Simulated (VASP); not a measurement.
# InP (gw) (Imm2) in VASP: further runs

InP (gw) is run at these levels: PBEsol; tasks: single point.

Everything below comes from runs of VASP 6.6.1. Logs are shortened: lines on timing, memory, paths and dates and some standing lists are left out, and cuts for length are marked.

## 1. The cell of the first run

The structure is orthorhombic, space group Imm2 (No. 44). The conventional cell has a = 4.115 Å, b = 4.157 Å, c = 5.910 Å, α = 90.00°, β = 90.00°, γ = 90.00°. In (site symmetry mm2) has 4 P at 2.54 Å within 3.4 Å. P (site symmetry mm2) has 4 In at 2.54 Å within 3.4 Å.

## 2. Single point, PBEsol

INCAR reads:

```
PREC     = Accurate       # precision mode
ENCUT    = 500            # plane-wave cutoff, eV
EDIFF    = 1E-6           # SCF threshold, eV
ISMEAR   = 0              # smearing method
SIGMA    = 0.01           # smearing width, eV
LREAL    = F              # projectors in reciprocal space
LASPH    = T              # aspherical terms in the spheres
NELM     = 120            # most SCF steps
ALGO     = Normal         # electronic algorithm
ISIF     = 2              # what is computed and relaxed
LWAVE    = F              # write WAVECAR
LCHARG   = F              # write CHGCAR
GGA      = PS             # functional
NBANDS   = 16             # bands
GGA_COMPAT= F
```

KPOINTS reads:

```
regular mesh
0
Gamma
  4 4 4
```

POSCAR reads:

```
InP
1.0
   -0.0149066207      2.9247028599      2.9552034823
    2.9247028599     -0.0149066207      2.9552034823
    2.9097962392      2.9097962392      0.0000000000
In P
1 1
Direct
   -0.0008703538     -0.0008703538      0.0008703538
    0.2508703538      0.2508703538      0.2491296462
```

Potentials or basis: VASP PAW PBE potentials, release 64 (In_d, P).

Launch:

```sh
$ cat potpaw_PBE.64/In_d/POTCAR potpaw_PBE.64/P/POTCAR > POTCAR
$ mpirun -np 1 vasp_std > vasp.out
```

OUTCAR:

```text
PREC = Accurate
   ENCUT = 500
   EDIFF = 1E-6
   ISMEAR = 0
   LREAL = F
   LASPH = T
   NELM = 120
   ISIF = 2
   GGA = PS

 ion  position               nearest neighbor table
   1  0.999  0.999  0.001-   2 2.54   2 2.54   2 2.54   2 2.54
   2  0.251  0.251  0.249-   1 2.54   1 2.54   1 2.54   1 2.54

  LATTYP: Found a body centered orthorhombic cell.
 ALAT       =     4.1150733052
 B/A-ratio  =     1.0102458176
 C/A-ratio  =     1.4362823032

  Lattice vectors:

 A1 = (  -2.9247028599,   0.0149066207,   2.9552034823)
 A2 = (   2.9247028599,  -0.0149066207,   2.9552034823)
 A3 = (  -0.0149066207,   2.9247028599,  -2.9552034823)

Analysis of symmetry for initial positions (statically):
=====================================================================
 Subroutine PRICEL returns:
 Original cell was already a primitive cell.

 Routine SETGRP: Setting up the symmetry group for a
 body centered orthorhombic supercell.

 Subroutine GETGRP returns: Found  4 space group operations
 (whereof  4 operations were pure point group operations)
 out of a pool of  8 trial point group operations.

The static configuration has the point symmetry C_2v.

Analysis of symmetry for dynamics (positions and initial velocities):
=====================================================================
 Subroutine PRICEL returns:
 Original cell was already a primitive cell.

 Routine SETGRP: Setting up the symmetry group for a
 body centered orthorhombic supercell.

 Subroutine GETGRP returns: Found  4 space group operations
 (whereof  4 operations were pure point group operations)
 out of a pool of  8 trial point group operations.

The dynamic configuration has the point symmetry C_2v.

 Subroutine INISYM returns: Found  4 space group operations
 (whereof  4 operations are pure point group operations),
 and found     1 'primitive' translations

----------------------------------------------------------------------------------------

                                     Primitive cell

  volume of cell :      50.5556

  direct lattice vectors                    reciprocal lattice vectors
    -0.014906621  2.924702860  2.955203482    -0.170090620  0.170090620  0.169193087
     2.924702860 -0.014906621  2.955203482     0.170090620 -0.170090620  0.169193087
     2.909796239  2.909796239  0.000000000     0.171833338  0.171833338 -0.169193087

  length of vectors
     4.157804306  4.157804306  4.115073305     0.294088318  0.294088318  0.296107569

  position of ions in fractional coordinates (direct lattice)
     0.999129646  0.999129646  0.000870354
     0.250870354  0.250870354  0.249129646

  ion indices of the primitive-cell ions
   primitive index   ion index
                 1           1
                 2           2

----------------------------------------------------------------------------------------

 KPOINTS: regular mesh

Automatic generation of k-mesh.
 Grid dimensions read from file:
 generate k-points for:    4    4    4

 Generating k-lattice:

  Cartesian coordinates                     Fractional coordinates (reciprocal lattice)
    -0.042522655  0.042522655  0.042298272     0.250000000 -0.000000000  0.000000000
     0.042522655 -0.042522655  0.042298272    -0.000000000  0.250000000  0.000000000
     0.042958334  0.042958334 -0.042298272    -0.000000000 -0.000000000  0.250000000

  Length of vectors
     0.073522080  0.073522080  0.074026892

  Shift w.r.t. Gamma in fractional coordinates (k-lattice)
     0.000000000  0.000000000  0.000000000

 Subroutine IBZKPT returns following result:
 ===========================================

 Found     18 irreducible k-points:

 Following reciprocal coordinates:
            Coordinates               Weight
  0.000000  0.000000  0.000000      1.000000
  0.250000 -0.000000  0.000000      4.000000
  0.500000 -0.000000  0.000000      2.000000
  0.250000  0.250000  0.000000      2.000000
  0.500000  0.250000  0.000000      4.000000
 -0.250000  0.250000  0.000000      2.000000
[... 10 lines left out ...]
  0.250000  0.250000  0.500000      2.000000
 -0.250000  0.250000  0.500000      2.000000
   k-points           NKPTS =     18   k-points in BZ     NKDIM =     18   number of bands    NBANDS=     16
   number of dos      NEDOS =    301   number of ions     NIONS =      2
   total plane-waves  NPLWV =  27000
   dimension x,y,z NGX =    30 NGY =   30 NGZ =   30
   dimension x,y,z NGXF=    60 NGYF=   60 NGZF=   60
   ions per type =               1   1
   NGX,Y,Z   is equivalent  to a cutoff of  12.00, 12.00, 12.12 a.u.
   NGXF,Y,Z  is equivalent  to a cutoff of  23.99, 23.99, 24.24 a.u.
 SYSTEM =  unknown system
   PREC   = accura    normal or accurate (medium, high low for compatibility)
   ISTART =      0    job   : 0-new  1-cont  2-samecut
   ICHARG =      2    charge: 1-file 2-atom 10-const
   ISPIN  =      1    spin polarized calculation?
   LNONCOLLINEAR =      F non collinear calculations
   LSORBIT =      F    spin-orbit coupling
   LASPH  =      T    aspherical Exc in radial PAW
   ENCUT  =  500.0 eV  36.75 Ry    6.06 a.u.   7.58  7.58  7.50*2*pi/ulx,y,z
   NELM   =    120;   NELMIN=  2; NELMDL= -5     # of ELM steps
   EDIFF  = 0.1E-05   stopping-criterion for ELM
   LREAL  =      F    real-space projection
   EDIFFG = 0.1E-04   stopping-criterion for IOM
   NSW    =      0    number of steps for IOM
   IBRION =     -1    ionic relax: 0-MD 1-quasi-New 2-CG
   NFREE  =      0    steps in history (QN), initial steepest desc. (CG)
   ISIF   =      2    stress and relaxation
   ISYM   =      2    0-nonsym 1-usesym 2-fastsym
   POTIM  = 0.5000    time-step for ionic-motion
   TEBEG  =    0.0;   TEEND  =   0.0 temperature during run
   PSTRESS=    0.0 pullay stress
   NELECT =      18.0000    total number of electrons
   NUPDOWN=      -1.0000    fix difference up-down
   EMIN   =  10.00;   EMAX   =-10.00  energy-range for DOS
   EFERMI =   0.00;   METHOD = LEGACY
   ISMEAR =     0;   SIGMA  =   0.01  broadening in eV -4-tet -1-fermi 0-gaus
   EFERMI_NEDOS =   21; number of points for ismear=-14 and -15
   IALGO  =     38    algorithm
   IMIX   =      4    mixing-type and parameters
     AMIX     =   0.40;   BMIX     =  1.00
     AMIX_MAG =   1.60;   BMIX_MAG =  1.00
  volume/ion in A,a.u.               =      25.28       170.58
  Fermi-wavevector in a.u.,A,eV,Ry     =   1.160315  2.192677 18.317935  1.346330
  Thomas-Fermi vector in A             =   2.296898
   LORBIT       =      0    0 simple, 1 ext, 2 COOP (PROOUT), +10 PAW based schemes
   GGA     = PS    functional components
   LHFCALC =     F    Hartree Fock is set to
   AEXX    =    0.0000 exact exchange contribution
   IVDW    =     0    specifies the selected vdW correction
   LEPSILON=     F    determine dielectric tensor
   LRPA    =     F    only Hartree local field effects (RPA)
 non-spin polarized calculation
 Gauss-broadening in eV      SIGMA  =   0.01
  energy-cutoff  :      500.00
  volume of cell :       50.56
 maximum number of plane-waves:      1298
   NGX = 15   NGY = 15   NGZ = 15

 number of electron      18.0000006 magnetization

 Free energy of the ion-electron system (eV)
  ---------------------------------------------------
  ext. energy  EPLUGINS =         0.00000000
  ---------------------------------------------------
  free energy    TOTEN  =        -9.03733788 eV

  energy without entropy =       -9.03733788  energy(sigma->0) =       -9.03733788

 E-fermi :   5.1887     XC(G=0):  -9.4422

 val. band max:        5.1425508122   @ k =   0.0000   0.0000   0.0000
 cond. band min:       5.6628496667   @ k =   0.0000   0.0000   0.0000
 fundamental gap:      0.5202988545
 Fermi energy:         5.1886939823

 k-point     1 :       0.0000    0.0000    0.0000
  band No.  band energies     occupation
      1      -9.1035      2.00000
      2      -9.0990      2.00000
      3      -9.0987      2.00000
      4      -8.9510      2.00000
      5      -8.9500      2.00000
      6      -6.4333      2.00000
[... 8 lines left out ...]
     15      14.4046      0.00000
     16      14.5704      0.00000

 k-point     2 :       0.2500   -0.0000    0.0000
  band No.  band energies     occupation
      1      -9.1600      2.00000
      2      -9.0791      2.00000
      3      -9.0763      2.00000
      4      -8.9487      2.00000
      5      -8.9471      2.00000
      6      -5.7599      2.00000
[... 8 lines left out ...]
     15      13.6552      0.00000
     16      14.0191      0.00000

 k-point     3 :       0.5000   -0.0000    0.0000
  band No.  band energies     occupation
      1      -9.2146      2.00000
      2      -9.0639      2.00000
      3      -9.0611      2.00000
      4      -8.9384      2.00000
      5      -8.9360      2.00000
      6      -4.7108      2.00000
[... 8 lines left out ...]
     15      15.6286      0.00000
     16      15.6896      0.00000

 k-point     4 :       0.2500    0.2500    0.0000
  band No.  band energies     occupation
      1      -9.2022      2.00000
      2      -9.0494      2.00000
      3      -9.0476      2.00000
      4      -8.9725      2.00000
      5      -8.9342      2.00000
      6      -5.5409      2.00000
[... 8 lines left out ...]
     15      15.0964      0.00000
     16      16.9466      0.00000

 k-point     5 :       0.5000    0.2500    0.0000
  band No.  band energies     occupation
      1      -9.2393      2.00000
      2      -9.0384      2.00000
      3      -9.0267      2.00000
      4      -8.9690      2.00000
      5      -8.9309      2.00000
      6      -4.4531      2.00000
[... 8 lines left out ...]
     15      15.8355      0.00000
     16      16.9674      0.00000

 k-point     6 :      -0.2500    0.2500    0.0000
  band No.  band energies     occupation
      1      -9.2093      2.00000
      2      -9.0565      2.00000
      3      -9.0471      2.00000
      4      -8.9526      2.00000
      5      -8.9449      2.00000
      6      -4.8411      2.00000
[... 8 lines left out ...]
     15      15.2973      0.00000
     16      16.7773      0.00000
[... 153 lines left out ...]
 k-point    15 :       0.2500    0.0000    0.5000
  band No.  band energies     occupation
      1      -9.2411      2.00000
      2      -9.0388      2.00000
      3      -9.0266      2.00000
      4      -8.9720      2.00000
      5      -8.9276      2.00000
      6      -4.4154      2.00000
[... 8 lines left out ...]
     15      15.8377      0.00000
     16      17.0529      0.00000

 k-point    16 :       0.5000    0.0000    0.5000
  band No.  band energies     occupation
      1      -9.2828      2.00000
      2      -9.0036      2.00000
      3      -8.9972      2.00000
      4      -8.9954      2.00000
      5      -8.9144      2.00000
      6      -4.0163      2.00000
[... 8 lines left out ...]
     15      15.8148      0.00000
     16      16.8053      0.00000

 k-point    17 :       0.2500    0.2500    0.5000
  band No.  band energies     occupation
      1      -9.2136      2.00000
      2      -9.0564      2.00000
      3      -9.0450      2.00000
      4      -8.9545      2.00000
      5      -8.9424      2.00000
      6      -4.8053      2.00000
[... 8 lines left out ...]
     15      15.5227      0.00000
     16      16.8773      0.00000

 k-point    18 :      -0.2500    0.2500    0.5000
  band No.  band energies     occupation
      1      -9.2491      2.00000
      2      -9.0416      2.00000
      3      -9.0048      2.00000
      4      -8.9729      2.00000
      5      -8.9335      2.00000
      6      -3.9379      2.00000
[... 8 lines left out ...]
     15      16.4130      0.00000
     16      17.0194      0.00000

------------------------ aborting loop because EDIFF is reached ----------------------------------------

  FORCE on cell =-STRESS in cart. coord.  units (eV):
  Direction    XX          YY          ZZ          XY          YZ          ZX
  --------------------------------------------------------------------------------------
  -------------------------------------------------------------------------------------
  Total        0.1974841      0.1974841      0.0536763      0.1381958      0.0000000      0.0000000
  in kB        6.2585414      6.2585414      1.7010755      4.3796123      0.0000000      0.0000000
  external PRESSURE =       4.7393861 kB  Pullay stress =       0.0000000 kB

 VOLUME and BASIS-vectors are now :
 -----------------------------------------------------------------------------
  energy-cutoff  :      500.00
  volume of cell :       50.56
      direct lattice vectors                 reciprocal lattice vectors
    -0.014906621  2.924702860  2.955203482    -0.170090620  0.170090620  0.169193087
     2.924702860 -0.014906621  2.955203482     0.170090620 -0.170090620  0.169193087
     2.909796239  2.909796239  0.000000000     0.171833338  0.171833338 -0.169193087

 POSITION                                       TOTAL-FORCE (eV/Angst)
 -----------------------------------------------------------------------------------
      2.90980      2.90980      5.90526         0.000000      0.000000      0.002926
      1.45490      1.45490      1.48275        -0.000000     -0.000000     -0.002926
 -----------------------------------------------------------------------------------
    total drift:                                0.000000      0.000000      0.000071

  FREE ENERGIE OF THE ION-ELECTRON SYSTEM (eV)
  ---------------------------------------------------
  free  energy   TOTEN  =        -9.0373378820 eV

  energy  without entropy=       -9.0373378820  energy(sigma->0) =       -9.03733788
```

It took 6.9 s on 1 thread of Intel Xeon 6975P-C (Granite Rapids), shared host; peak memory 0.16 GiB.

What came out:

```yaml
Free_energy: -9.0373 eV
Pressure: 0.5 GPa
Band_gap_on_the_k_mesh: 0.52 eV, direct
```

Forces in eV/Å, atoms in the order of the input:
```
In   0.000  0.000  0.003
P    0.000  0.000 -0.003
```

Caveat: the k points lie up to 0.47 Å⁻¹ apart; the PAW data sets were made with another functional, which shifts forces and pressure a little; spin-orbit coupling is left out, which moves the levels of the heavy elements. PBEsol gaps usually lie below the measured ones, often by a third to a half.

## 3. Single point, PBEsol

INCAR reads:

```
SYSTEM = InP
ALGO = Normal
EDIFF = 1E-6
ENCUT = 500
GGA = PS
GGA_COMPAT = .FALSE.
ISIF = 2
ISMEAR = 0
LASPH = .TRUE.
LCHARG = .TRUE.
LELF = .TRUE.
LREAL = .FALSE.
LVHAR = .TRUE.
LWAVE = .FALSE.
NBANDS = 16
NELM = 120
PREC = Accurate
SIGMA = 0.01
```

KPOINTS reads:

```
k-points
0
G
  4 4 4
  0 0 0
```

POSCAR is that of step 2.

Potentials or basis: VASP PAW PBE potentials, release 64 (In_d, P).

Launch:

```sh
$ cat potpaw_PBE.64/In_d/POTCAR potpaw_PBE.64/P/POTCAR > POTCAR
$ mpirun -np 1 vasp_std > vasp.out
```

Wall time 7.3 s (1 thread of Intel Xeon 6975P-C (Granite Rapids), shared host); peak memory 0.16 GiB.

The run converged. Its results:

```yaml
Free_energy: -9.0373 eV
Pressure: 0.5 GPa
Band_gap_on_the_k_mesh: 0.52 eV, direct
```

Forces on the atoms (eV/Å):
```
In   0.000  0.000  0.003
P    0.000  0.000 -0.003
```

Stress tensor (GPa, compression positive):
```
0.63 0.44 0.00
0.44 0.63 0.00
0.00 0.00 0.17
```

Levels at points of the mesh, in eV from the valence-band top:
```csv
k point,band 7,band 8,band 9,band 10,band 11,band 12
"(0.00, 0.00, 0.00)",-0.09,-0.07,0.00,0.52,3.87,3.94
"(0.50, 0.00, 0.00)",-5.87,-1.07,-0.96,1.35,4.64,4.72
"(0.50, 0.50, 0.00)",-5.92,-2.42,-2.31,1.58,2.16,8.95
"(0.00, 0.00, 0.50)",-5.84,-1.07,-1.04,1.27,4.60,4.65
"(0.50, 0.00, 0.50)",-5.85,-2.42,-2.42,1.54,2.06,9.03
```

Caveat: the k points lie up to 0.47 Å⁻¹ apart; the PAW data sets were made with another functional, which shifts forces and pressure a little; spin-orbit coupling is left out, which moves the levels of the heavy elements. PBEsol gaps usually lie below the measured ones, often by a third to a half.
